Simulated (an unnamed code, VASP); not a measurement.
One calculation of ZrAl5N6, two programs

```xyz
12
Lattice="2.9886 0.0000 0.0000 0.0000 2.9886 0.0000 0.0000 0.0000 12.5513" Properties=species:S:1:pos:R:3 pbc="T T T"
Zr    0.0000    0.0000    0.0000
Al    0.0000    0.0000    8.2541
Al    1.4943    1.4943   10.2496
Al    1.4943    1.4943    2.3017
Al    0.0000    0.0000    4.2971
Al    1.4943    1.4943    6.2756
N     0.0000    0.0000   10.2313
N     1.4943    1.4943    0.0000
N     0.0000    0.0000    2.3200
N     1.4943    1.4943    4.2920
N     0.0000    0.0000    6.2756
N     1.4943    1.4943    8.2593
```

Alike in both runs: task relaxation of cell and atoms; functional PBE; k mesh 12 × 12 × 4; occupations gaussian, width 0.1 eV; no spin polarisation.

|  | VASP | unnamed code |
| --- | --- | --- |
| version | VASP 6.6.1 | unnamed code |
| potentials or method | VASP PAW PBE potentials, release 64 (Zr_sv, Al, N) | scalar-relativistic, plane waves, PAW |
| plane-wave cutoff (eV) | 600 | 420 |
| valence electrons in the cell | 57 | 57 |

VASP gave:

| Property | Result |
| --- | --- |
| gap on the k mesh at the Fermi level, each at its own relaxed structure (eV) | none |
| relaxed volume (Å³/atom) | 9.34 |
| relaxed length of the cell vector where the two differ most in proportion (Å) | 12.524 |

Q: Which values does the unnamed code return?

A: gap on the k mesh at the Fermi level, each at its own relaxed structure (eV): none; relaxed volume (Å³/atom): 9.34; relaxed length of the cell vector where the two differ most in proportion (Å): 12.531.

A gap of «none» marks a metal or a gap that the smearing closes.

How long it took:

- unnamed code: 299 s of wall time on 1 thread of an Intel Xeon at 2.5 GHz (Skylake/Cascade Lake), started by `dft run input.yaml --threads 1 --pin off --max-ram 2560MiB --backend cpu --events-out ev --progress --plain --runs-dir out`.

Each time is that of a single run on a shared host, so it is rough. The unnamed code's time covers its whole relaxation, of 5 steps. The unnamed code was a development build.
